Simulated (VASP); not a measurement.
Hg:

```xyz
3
Lattice="5.0708 0.0000 0.0000 -2.5354 4.3914 0.0000 0.0000 0.0000 3.1084" Properties=species:S:1:pos:R:3 pbc="T T T"
Hg    0.0000    0.0000    0.0000
Hg    0.0000    2.9276    1.5542
Hg    2.5354    1.4638    1.5542
```

```yaml
Program: VASP 6.6.1
Task: relaxation of cell and atoms
Functional: r2SCAN
Potentials_or_basis: VASP PAW PBE potentials, release 64 (Hg)
Cutoff: 600 eV
k_mesh: 7 × 7 × 10
Occupations: fermi-dirac, width 0.1 eV
Spin: no spin polarisation
```

At the start: pressure 6.4 GPa; volume 23.07 Å³/atom.

Task: How do energy, volume and symmetry change on relaxing?

Result: Over 9 steps the energy falls by 71.3 meV/atom and the volume is 27.29 Å³/atom (+18.3 %); space group P6/mmm (No. 191, to 0.1 Å) before and after.

Step by step:
| step | energy change (eV) | largest force (eV/Å) | pressure (GPa) | volume (Å³) |
| --- | --- | --- | --- | --- |
| 1 | 0.0000 | 0.0000 | 6.36 | 69.22 |
| 2 | -0.2007 | 0.0000 | 0.97 | 78.80 |
| 3 | -0.2086 | 0.0000 | -0.49 | 84.21 |
| 4 | -0.2114 | 0.0000 | -0.09 | 82.45 |
| 5 | -0.2114 | 0.0000 | 0.01 | 82.17 |
| 6 | -0.2122 | 0.0000 | -0.01 | 82.11 |
| 7 | -0.2136 | 0.0000 | 0.01 | 81.94 |
| 8 | -0.2117 | 0.0000 | 0.09 | 81.55 |
| 9 | -0.2138 | 0.0000 | 0.03 | 81.86 |

Final structure:
```
CELL_PARAMETERS angstrom
5.43958 0.00000 0.00000
-2.71979 4.71081 0.00000
0.00000 0.00000 3.19446
ATOMIC_POSITIONS crystal
Hg 0.00000 0.00000 0.00000
Hg 0.33333 0.66667 0.50000
Hg 0.66667 0.33333 0.50000
```

Caveat: the volume moved by over 15 % at a fixed basis, so the end points are rough; the PAW data sets were made with another functional, which shifts forces and pressure a little.

Time and hardware: the r2SCAN cell relaxation behind this (3 atoms in its input) took 16 min of wall time on one MPI rank of Intel Xeon 6975P-C (Granite Rapids). Launch command: `mpirun -np 1 vasp_std > vasp.out`. The host was shared with other jobs.
